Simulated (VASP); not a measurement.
# Ni: single point with LDA

The system is Ni.

```
Ni
1.0
    -1.29514    1.29514    1.29514
     1.29514   -1.29514    1.29514
     1.29514    1.29514   -1.29514
Ni
1
Direct
  0.00000 0.00000 0.00000
```

This isn't the form of Ni at room conditions, which is fcc.

* Program: VASP 6.6.1
* Task: single point
* Functional: LDA
* Potentials or basis: VASP PAW LDA potentials, release 64 (Ni)
* Cutoff: 520 eV
* k mesh: 17 × 17 × 17
* Occupations: fermi-dirac, width 0.05 eV
* Spin: no spin polarisation
* Dipole correction: no
* Further INCAR settings: ALGO = Normal; EDIFF = 1e-06; NBANDS = 11

```yaml
Pressure: 51.5 GPa
Band_gap_on_the_k_mesh: zero (bands 5 and 6 overlap by 1.39 eV)
```

Levels at points of the mesh, in eV from the Fermi level:
```tsv
k point	band 1	band 2	band 3	band 4	band 5	band 6	band 7	band 8	band 9	band 10
(0.00, 0.00, 0.00)	-10.44	-2.62	-2.62	-2.62	-0.74	-0.74	28.85	28.85	28.85	35.57
```

Wall time 24 s on 1 thread of Intel Xeon 8259CL (shared host), peak memory 0.13 GiB.

Caveat: the cell stands under pressure; the run has no spin polarisation. Spin polarisation is off, so any magnetic state and its effect on volume and gap are missing.
